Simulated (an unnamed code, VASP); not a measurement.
# MgS: VASP beside the unnamed code

POSCAR

```
MgS
1.0
    0.0000000000      2.7459505360      2.9415026199
    2.7459505360      0.0000000000      2.9415026199
    2.7459505360      2.7459505360      0.0000000000
Mg S
1 1
Direct
    0.0000000000      0.0000000000      0.0000000000
    0.2500000000      0.2500000000      0.2500000000
```

Contents of INCAR.step1:

```
ALGO     = Normal         # electronic algorithm
EDIFF    = 1E-5           # SCF threshold, eV
ENCUT    = 520            # plane-wave cutoff, eV
GGA      = PE             # functional
ISIF     = 2              # what is computed and relaxed
ISMEAR   = 0              # smearing method
LASPH    = True           # aspherical terms in the spheres
LCHARG   = False          # write CHGCAR
LREAL    = False          # projectors in reciprocal space
LWAVE    = True           # write WAVECAR
NBANDS   = 11             # bands
NELM     = 80             # most SCF steps
PREC     = Accurate       # precision mode
SIGMA    = 0.01           # smearing width, eV
```

File INCAR.step2:

```
ALGO     = Normal         # electronic algorithm
EDIFF    = 1E-6           # SCF threshold, eV
ENCUT    = 520            # plane-wave cutoff, eV
GGA      = PE             # functional
HFSCREEN = 0.2079         # screening, 1/A
ISIF     = 2              # what is computed and relaxed
ISMEAR   = 0              # smearing method
ISTART   = 1            
LASPH    = True           # aspherical terms in the spheres
LCHARG   = False          # write CHGCAR
LHFCALC  = True           # exact exchange
LREAL    = False          # projectors in reciprocal space
LWAVE    = False          # write WAVECAR
NBANDS   = 11             # bands
NELM     = 80             # most SCF steps
PREC     = Accurate       # precision mode
PRECFOCK = Normal       
SIGMA    = 0.01           # smearing width, eV
```

The input KPOINTS:

```
k-points
0
Gamma
  6 6 6
```

Input for the unnamed code:

```yaml
crystal:
  lattice:
    - [0.0, 2.745950536, 2.9415026199]
    - [2.745950536, 0.0, 2.9415026199]
    - [2.745950536, 2.745950536, 0.0]
  atoms:
    - { symbol: Mg, position: [0.0, 0.0, 0.0] }
    - { symbol: S, position: [0.25, 0.25, 0.25] }
kpoints:
  mp_grid: { grid: [6, 6, 6] }
  band_path:
    path:
      - [0.0, 0.0, 0.0]
      - [-0.5, -0.5, 0.0]
      - [-0.375, -0.375, 0.25]
      - [-0.375, 0.0, 0.375]
      - [0.0, 0.0, 0.5]
      - [-0.5, -0.25, 0.25]
      - [0.072917, 0.072917, 0.145833]
    npoints: 1
hamiltonian:
  xc: hse06
scf:
  occupations: { method: fixed }
  n_extra_bands: 4
output:
  forces: true
  stress: true
  eigenvalues: true
```

Change from the starting cell: epitaxial_xy strain -3.0%.

Alike in both runs: task single point; functional HSE06; k mesh 6 × 6 × 6; no spin polarisation.

|  | VASP | unnamed code |
| --- | --- | --- |
| version | VASP 6.6.1 | unnamed code |
| potentials or method | VASP PAW PBE potentials, release 64 (Mg, S) | plane waves, PAW |
| plane-wave cutoff (eV) | 520 | 420 |
| occupations | gaussian, width 0.01 eV | fixed |
| valence electrons in the cell | 8 | 16 |

```tsv
	VASP	unnamed code	unnamed code less VASP
gap on the k mesh at the Fermi level (eV)	4.53	4.55	+0.016
pressure (GPa)	1.1	1.3	+0.17
traceless stress, the component that is largest in VASP (GPa)	-1.27	-1.26	+0.012
```

VASP's potentials hold 8 valence electrons a cell and the unnamed code's 16, so a difference there can come from the potentials and not from the codes. The unnamed code's warnings: stress exchange threshold loose, stress scf threshold loose.

Cost of the runs:

- unnamed code: 22 s of wall time on 1 NVIDIA H100 GPU, with 2 threads of an AMD EPYC 7R13 (Zen 3).

Each time is that of a single run on a host shared with other jobs, which can slow it. A time includes anything else that the run computed. The unnamed code was a development build.
